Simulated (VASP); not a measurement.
# GaAs (I-4m2) in VASP: single point with HSE06

Aim: the single point of GaAs with HSE06.

Everything below comes from runs of VASP 6.6.1. Logs are shortened: lines on timing, memory, paths and dates and some standing lists are left out, and cuts for length are marked.

### Step 1. The cell of the first run

The structure is tetragonal, space group I-4m2 (No. 119). The conventional cell has a = 4.007 Å, b = 4.007 Å, c = 5.560 Å, α = 90.00°, β = 90.00°, γ = 90.00°. Ga (site symmetry -4m2) has 4 As at 2.44 Å within 3.2 Å. As (site symmetry -4m2) has 4 Ga at 2.44 Å within 3.2 Å.

### Step 2. Single point, HSE06 (uniaxial x strain -1.9%)

POSCAR

```
GaAs
1.0
    0.0000000000      2.8330831910      2.8330831910
    2.7798212270      0.0000000000      2.8330831910
    2.7798212270      2.8330831910      0.0000000000
Ga As
1 1
Direct
    0.0000000000      0.0000000000      0.0000000000
    0.2500000000      0.2500000000      0.2500000000
```

INCAR.step1

```
SYSTEM = GaAs
PREC = Accurate
ENCUT = 520
EDIFF = 1E-5
ISMEAR = 0
SIGMA = 0.01
LREAL = .FALSE.
LASPH = .TRUE.
NELM = 80
ALGO = Normal
ISIF = 2
LWAVE = .TRUE.
LCHARG = .FALSE.
GGA = PE
NBANDS = 16
```

INCAR.step2

```
SYSTEM = GaAs
PREC = Accurate
ENCUT = 520
EDIFF = 1E-7
ISMEAR = 0
SIGMA = 0.01
LREAL = .FALSE.
LASPH = .TRUE.
NELM = 80
ALGO = Normal
ISIF = 2
LWAVE = .FALSE.
LCHARG = .FALSE.
GGA = PE
LHFCALC = .TRUE.
HFSCREEN = 0.2079
PRECFOCK = Normal
ISTART = 1
NBANDS = 16
```

KPOINTS

```
Automatic mesh
0
G
  6 6 6
  0 0 0
```

Potentials or basis: VASP PAW PBE potentials, release 64 (Ga_d, As).

Started as:

```
> cat potpaw_PBE.64/Ga_d/POTCAR potpaw_PBE.64/As/POTCAR > POTCAR
> cp INCAR.step1 INCAR
> mpirun -np 1 vasp_std > vasp.out
> cp INCAR.step2 INCAR
> mpirun -np 1 vasp_std > vasp.out
```

OUTCAR:

```text
SYSTEM = GaAs
   PREC = Accurate
   ENCUT = 520
   EDIFF = 1E-7
   ISMEAR = 0
   LREAL = .FALSE.
   LASPH = .TRUE.
   NELM = 80
   ISIF = 2
   GGA = PE
   LHFCALC = .TRUE.
   HFSCREEN = 0.2079
   PRECFOCK = Normal
   ISTART = 1

 ion  position               nearest neighbor table
   1  0.000  0.000  0.000-   2 2.44   2 2.44   2 2.44   2 2.44
   2  0.250  0.250  0.250-   1 2.44   1 2.44   1 2.44   1 2.44

  LATTYP: Found a body centered tetragonal cell.
 ALAT       =     4.0065846720
 C/A-ratio  =     1.3876263474

  Lattice vectors:

 A1 = (  -2.7798212270,   0.0000000000,  -2.8330831910)
 A2 = (  -2.7798212270,   0.0000000000,   2.8330831910)
 A3 = (   2.7798212270,   2.8330831910,   0.0000000000)

Analysis of symmetry for initial positions (statically):
=====================================================================
 Subroutine PRICEL returns:
 Original cell was already a primitive cell.

 Routine SETGRP: Setting up the symmetry group for a
 body centered tetragonal supercell.

 Subroutine GETGRP returns: Found  8 space group operations
 (whereof  8 operations were pure point group operations)
 out of a pool of 16 trial point group operations.

The static configuration has the point symmetry D_2d.

Analysis of symmetry for dynamics (positions and initial velocities):
=====================================================================
 Subroutine PRICEL returns:
 Original cell was already a primitive cell.

 Routine SETGRP: Setting up the symmetry group for a
 body centered tetragonal supercell.

 Subroutine GETGRP returns: Found  8 space group operations
 (whereof  8 operations were pure point group operations)
 out of a pool of 16 trial point group operations.

The dynamic configuration has the point symmetry D_2d.

 Subroutine INISYM returns: Found  8 space group operations
 (whereof  8 operations are pure point group operations),
 and found     1 'primitive' translations

----------------------------------------------------------------------------------------

                                     Primitive cell

  volume of cell :      44.6237

  direct lattice vectors                    reciprocal lattice vectors
     0.000000000  2.833083191  2.833083191    -0.179867682  0.176486169  0.176486169
     2.779821227  0.000000000  2.833083191     0.179867682 -0.176486169  0.176486169
     2.779821227  2.833083191  0.000000000     0.179867682  0.176486169 -0.176486169

  length of vectors
     4.006584672  3.969101463  3.969101463     0.307647719  0.307647719  0.307647719

  position of ions in fractional coordinates (direct lattice)
     0.000000000  0.000000000  0.000000000
     0.250000000  0.250000000  0.250000000

  ion indices of the primitive-cell ions
   primitive index   ion index
                 1           1
                 2           2

----------------------------------------------------------------------------------------

 KPOINTS: Automatic mesh

Automatic generation of k-mesh.
 Grid dimensions read from file:
 generate k-points for:    6    6    6

 Generating k-lattice:

  Cartesian coordinates                     Fractional coordinates (reciprocal lattice)
    -0.029977947  0.029414362  0.029414362     0.166666667 -0.000000000 -0.000000000
     0.029977947 -0.029414362  0.029414362     0.000000000  0.166666667  0.000000000
     0.029977947  0.029414362 -0.029414362     0.000000000  0.000000000  0.166666667

  Length of vectors
     0.051274620  0.051274620  0.051274620

  Shift w.r.t. Gamma in fractional coordinates (k-lattice)
     0.000000000  0.000000000  0.000000000

 Subroutine IBZKPT returns following result:
 ===========================================

 Found     30 irreducible k-points:

 Following reciprocal coordinates:
            Coordinates               Weight
  0.000000  0.000000  0.000000      1.000000
  0.166667  0.000000  0.000000      8.000000
  0.333333  0.000000  0.000000      8.000000
  0.500000  0.000000  0.000000      4.000000
  0.166667  0.166667  0.000000      4.000000
  0.333333  0.166667  0.000000     16.000000
[... 16 lines left out ...]
 -0.333333  0.500000  0.166667      4.000000
  0.333333 -0.333333  0.166667      8.000000
 [... further k-points ...]
   k-points           NKPTS =     30   k-points in BZ     NKDIM =    216   number of bands    NBANDS=     16
   number of dos      NEDOS =    301   number of ions     NIONS =      2
   total plane-waves  NPLWV =  27000
   dimension x,y,z NGX =    30 NGY =   30 NGZ =   30
   dimension x,y,z NGXF=    60 NGYF=   60 NGZF=   60
   ions per type =               1   1
   NGX,Y,Z   is equivalent  to a cutoff of  12.45, 12.57, 12.57 a.u.
   NGXF,Y,Z  is equivalent  to a cutoff of  24.90, 25.13, 25.13 a.u.
 SYSTEM =  GaAs
   PREC   = accura    normal or accurate (medium, high low for compatibility)
   ISTART =      1    job   : 0-new  1-cont  2-samecut
   ICHARG =      0    charge: 1-file 2-atom 10-const
   ISPIN  =      1    spin polarized calculation?
   LNONCOLLINEAR =      F non collinear calculations
   LSORBIT =      F    spin-orbit coupling
   LASPH  =      T    aspherical Exc in radial PAW
   ENCUT  =  520.0 eV  38.22 Ry    6.18 a.u.   7.45  7.38  7.38*2*pi/ulx,y,z
   NELM   =     80;   NELMIN=  2; NELMDL=  0     # of ELM steps
   EDIFF  = 0.1E-06   stopping-criterion for ELM
   LREAL  =      F    real-space projection
   EDIFFG = 0.1E-05   stopping-criterion for IOM
   NSW    =      0    number of steps for IOM
   IBRION =     -1    ionic relax: 0-MD 1-quasi-New 2-CG
   NFREE  =      0    steps in history (QN), initial steepest desc. (CG)
   ISIF   =      2    stress and relaxation
   ISYM   =      3    0-nonsym 1-usesym 2-fastsym
   POTIM  = 0.5000    time-step for ionic-motion
   TEBEG  =    0.0;   TEEND  =   0.0 temperature during run
   PSTRESS=    0.0 pullay stress
   NELECT =      18.0000    total number of electrons
   NUPDOWN=      -1.0000    fix difference up-down
   EMIN   =  10.00;   EMAX   =-10.00  energy-range for DOS
   EFERMI =   0.00;   METHOD = LEGACY
   ISMEAR =     0;   SIGMA  =   0.01  broadening in eV -4-tet -1-fermi 0-gaus
   EFERMI_NEDOS =   21; number of points for ismear=-14 and -15
   IALGO  =     38    algorithm
   IMIX   =      1    mixing-type and parameters
     AMIX     =   0.40;   BMIX     =  1.00
     AMIX_MAG =   1.60;   BMIX_MAG =  1.00
  volume/ion in A,a.u.               =      22.31       150.57
  Fermi-wavevector in a.u.,A,eV,Ry     =   1.209606  2.285823 19.907309  1.463146
  Thomas-Fermi vector in A             =   2.345178
   LORBIT       =      0    0 simple, 1 ext, 2 COOP (PROOUT), +10 PAW based schemes
   GGA     = PE    functional components
   LHFCALC =     T    Hartree Fock is set to
   PRECFOCK=normal    Normal, Fast or Accurate (Low or Medium for compatibility)
   ENCUT4O =  -1.0   cutoff for four orbital integrals eV
   NKREDX  =     1    reduce k-point grid by
   NKREDY  =     1    reduce k-point grid by
   NKREDZ  =     1    reduce k-point grid by
   AEXX    =    0.2500 exact exchange contribution
   HFSCREEN=    0.2079 screening length (either q_TF or 0.3 A-1)
   HFSCREENC=   0.2079 screening length for correlation (either q_TF or 0.3 A-1)
   ENCUTFOCK=  -1.0 apply spherical cutoff to Coloumb kernel
   IVDW    =     0    specifies the selected vdW correction
   LEPSILON=     F    determine dielectric tensor
   LRPA    =     F    only Hartree local field effects (RPA)
 non-spin polarized calculation
 Gauss-broadening in eV      SIGMA  =   0.01
  energy-cutoff  :      520.00
  volume of cell :       44.62
 maximum number of plane-waves:      1235
 NGX is ok and might be reduce to    30

 number of electron      18.0000003 magnetization

 Free energy of the ion-electron system (eV)
  ---------------------------------------------------
  ext. energy  EPLUGINS =         0.00000000
  ---------------------------------------------------
  free energy    TOTEN  =        -9.83904863 eV

  energy without entropy =       -9.83904863  energy(sigma->0) =       -9.83904863

 E-fermi :   3.7861     XC(G=0):  -8.0103

 val. band max:        3.6983608970   @ k =   0.0000   0.0000   0.0000
 cond. band min:       5.1431579803   @ k =   0.0000   0.0000   0.0000
 fundamental gap:      1.4447970833
 Fermi energy:         3.7860956598

 k-point     1 :       0.0000    0.0000    0.0000
  band No.  band energies     occupation
      1     -13.7647      2.00000
      2     -13.7647      2.00000
      3     -13.7600      2.00000
      4     -13.6815      2.00000
      5     -13.6774      2.00000
      6     -10.4327      2.00000
[... 8 lines left out ...]
     15      14.5587      0.00000
     16      14.9305      0.00000

 k-point     2 :       0.1667    0.0000    0.0000
  band No.  band energies     occupation
      1     -13.7780      2.00000
      2     -13.7590      2.00000
      3     -13.7559      2.00000
      4     -13.6819      2.00000
      5     -13.6775      2.00000
      6     -10.0826      2.00000
[... 8 lines left out ...]
     15      13.5756      0.00000
     16      13.7704      0.00000

 k-point     3 :       0.3333    0.0000    0.0000
  band No.  band energies     occupation
      1     -13.8058      2.00000
      2     -13.7493      2.00000
      3     -13.7465      2.00000
      4     -13.6811      2.00000
      5     -13.6758      2.00000
      6      -9.1661      2.00000
[... 8 lines left out ...]
     15      14.3066      0.00000
     16      14.3293      0.00000

 k-point     4 :       0.5000    0.0000    0.0000
  band No.  band energies     occupation
      1     -13.8191      2.00000
      2     -13.7455      2.00000
      3     -13.7427      2.00000
      4     -13.6796      2.00000
      5     -13.6739      2.00000
      6      -8.4735      2.00000
[... 8 lines left out ...]
     15      16.6277      0.00000
     16      16.8266      0.00000

 k-point     5 :       0.1667    0.1667    0.0000
  band No.  band energies     occupation
      1     -13.7892      2.00000
      2     -13.7531      2.00000
      3     -13.7494      2.00000
      4     -13.6836      2.00000
      5     -13.6771      2.00000
      6      -9.9697      2.00000
[... 8 lines left out ...]
     15      14.3939      0.00000
     16      15.2975      0.00000

 k-point     6 :       0.3333    0.1667    0.0000
  band No.  band energies     occupation
      1     -13.8108      2.00000
      2     -13.7438      2.00000
      3     -13.7402      2.00000
      4     -13.6859      2.00000
      5     -13.6754      2.00000
      6      -9.2296      2.00000
[... 8 lines left out ...]
     15      15.4368      0.00000
     16      15.6991      0.00000
[... 267 lines left out ...]
 k-point    21 :      -0.1667    0.3333    0.1667
  band No.  band energies     occupation
      1     -13.8259      2.00000
      2     -13.7377      2.00000
      3     -13.7313      2.00000
      4     -13.6924      2.00000
      5     -13.6715      2.00000
      6      -8.3993      2.00000
[... 8 lines left out ...]
     15      16.0690      0.00000
     16      18.1152      0.00000

 k-point    22 :       0.3333    0.5000    0.1667
  band No.  band energies     occupation
      1     -13.8266      2.00000
      2     -13.7373      2.00000
      3     -13.7300      2.00000
      4     -13.6876      2.00000
      5     -13.6757      2.00000
      6      -8.4331      2.00000
[... 8 lines left out ...]
     15      16.0431      0.00000
     16      18.0487      0.00000

 k-point    23 :      -0.3333    0.5000    0.1667
  band No.  band energies     occupation
      1     -13.8405      2.00000
      2     -13.7292      2.00000
      3     -13.7194      2.00000
      4     -13.6937      2.00000
      5     -13.6735      2.00000
      6      -7.5972      2.00000
[... 8 lines left out ...]
     15      17.3358      0.00000
     16      18.3450      0.00000

 k-point    24 :       0.3333   -0.3333    0.1667
  band No.  band energies     occupation
      1     -13.8319      2.00000
      2     -13.7367      2.00000
      3     -13.7253      2.00000
      4     -13.6843      2.00000
      5     -13.6793      2.00000
      6      -7.8656      2.00000
[... 8 lines left out ...]
     15      16.8759      0.00000
     16      17.4517      0.00000

 [... further k-points ...]

------------------------ aborting loop because EDIFF is reached ----------------------------------------

  FORCE on cell =-STRESS in cart. coord.  units (eV):
  Direction    XX          YY          ZZ          XY          YZ          ZX
  --------------------------------------------------------------------------------------
  -------------------------------------------------------------------------------------
  Total        0.7761502      0.4260736      0.4260736      0.0000000      0.0000000     -0.0000000
  in kB       27.8670385     15.2978258     15.2978258      0.0000000      0.0000000     -0.0000000
  external PRESSURE =      19.4875634 kB  Pullay stress =       0.0000000 kB

 VOLUME and BASIS-vectors are now :
 -----------------------------------------------------------------------------
  energy-cutoff  :      520.00
  volume of cell :       44.62
      direct lattice vectors                 reciprocal lattice vectors
     0.000000000  2.833083191  2.833083191    -0.179867682  0.176486169  0.176486169
     2.779821227  0.000000000  2.833083191     0.179867682 -0.176486169  0.176486169
     2.779821227  2.833083191  0.000000000     0.179867682  0.176486169 -0.176486169

 POSITION                                       TOTAL-FORCE (eV/Angst)
 -----------------------------------------------------------------------------------
      0.00000      0.00000      0.00000         0.000000      0.000000      0.000000
      1.38991      1.41654      1.41654        -0.000000     -0.000000     -0.000000
 -----------------------------------------------------------------------------------
    total drift:                               -0.000003      0.000002      0.000003

  FREE ENERGIE OF THE ION-ELECTRON SYSTEM (eV)
  ---------------------------------------------------
  free  energy   TOTEN  =        -9.8390486331 eV

  energy  without entropy=       -9.8390486331  energy(sigma->0) =       -9.83904863
```

Wall time 2.9 h (1 thread of Oxide Virtual Turin-like, shared host); peak memory 0.28 GiB.

What came out:

* Free energy: -9.8390 eV
* Pressure: 1.9 GPa
* Band gap on the k mesh: 1.44 eV

Caveat: the cell differs from its parent crystal (uniaxial x strain -1.9%); the PAW data sets were made with another functional, which shifts forces and pressure a little.
